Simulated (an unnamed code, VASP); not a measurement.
## CdTe in VASP and in the unnamed code

The input INCAR:

```
SYSTEM = CdTe
PREC     = Accurate       ! precision mode
ENCUT    = 400            ! plane-wave cutoff, eV
EDIFF    = 1E-6           ! SCF threshold, eV
ISMEAR   = 0              ! smearing method
SIGMA    = 0.05           ! smearing width, eV
LREAL    = .FALSE.        ! projectors in reciprocal space
LASPH    = .TRUE.         ! aspherical terms in the spheres
NELM     = 120            ! most SCF steps
ALGO     = Normal         ! electronic algorithm
ISIF     = 2              ! what is computed and relaxed
LWAVE    = .FALSE.        ! write WAVECAR
LCHARG   = .TRUE.         ! write CHGCAR
LDIPOL   = .TRUE.       
IDIPOL   = 3            
DIPOL    = 0.5 0.5 0.390
GGA      = PE             ! functional
IVDW     = 12             ! dispersion correction
LELF     = .TRUE.         ! ELF
LVHAR    = .TRUE.       
LVACPOTAV= .TRUE.       
NBANDS   = 26             ! bands
GGA_COMPAT= .FALSE.      
NELMDL   = -8
```

Contents of KPOINTS:

```
regular mesh
0
G
  6 6 1
  0 0 0
```

Contents of POSCAR:

```
CdTe
1.0
    4.6795476115      0.0000000000      0.0000000000
   -2.3397738057      4.0526071098      0.0000000000
    0.0000000000      0.0000000000     18.5598975116
Cd Te
2 2
Direct
    0.3333333333      0.6666666667      0.2710116666
    0.2222222222      1.8888888889      0.5366353723
    0.6666666667      0.3333333333      0.2424582354
    0.5555555556      1.5555555556      0.5080819412
```

Input for the unnamed code:

```yaml
crystal:
  lattice:
    - [4.6795460501, 0.0, 0.0]
    - [-2.339773025, 4.0526057576, 0.0]
    - [0.0, 0.0, 18.5599064158]
  atoms:
    - { symbol: Cd, position: [0.3333333333, 0.6666666667, 0.2710117764] }
    - { symbol: Te, position: [0.6666666667, 0.3333333333, 0.2424581191] }
    - { symbol: Cd, position: [0.2222222222, 1.8888888889, 0.5366355946] }
    - { symbol: Te, position: [0.5555555556, 1.5555555556, 0.5080819373] }
basis:
  ecutwfc: 420
kpoints:
  mp_grid: { grid: [6, 6, 1] }
hamiltonian:
  xc: pbe
  pseudopotentials: { kind: paw, paw: { folder: soft_1 } }
  dispersion: d3bj
scf:
  occupations: { method: gaussian, width: 0.05 }
output:
  forces: true
  eigenvalues: true
efield:
  axis: 3
  dipole_correction: true
  ramp_width: 0.04
```

Alike in both runs: task single point; functional PBE; dispersion D3(BJ); k mesh 6 × 6 × 1; occupations gaussian, width 0.05 eV; no spin polarisation.

```csv
,VASP,unnamed code
version,VASP 6.6.1,unnamed code
potentials or method,"VASP PAW PBE potentials, release 64 (Cd, Te)","scalar-relativistic, plane waves, PAW"
plane-wave cutoff (eV),400,420
valence electrons in the cell,36,72
```

```csv
,VASP,unnamed code,unnamed code less VASP
gap on the k mesh at the Fermi level (eV),0.50,0.51,+0.014
least direct gap on the mesh (eV),0.50,0.51,+0.014
rms of the force components (eV/Å),0.042,0.041,-0.0018
```

VASP's potentials hold 36 valence electrons a cell and the unnamed code's 72, so a difference there can come from the potentials and not from the codes.

Spin-orbit coupling is off throughout.

Cost of the runs:

|  | VASP | unnamed code |
| --- | --- | --- |
| wall time | not given | 26 s |
| run on | 1 core | 1 thread |
| processor | AMD EPYC 7R13 | Arm Neoverse V2 |
| launch command | `mpirun -np 1 vasp_std > vasp.out` | `dft run input.yaml --threads 1 --pin off --max-ram 3072MiB --backend cpu --events-out ev --progress --plain --runs-dir out` |

Each time is that of a single run on a host shared with other jobs, which can slow it. A run may also have computed things that aren't shown. The unnamed code was a development build. These times show the scale of the cost.
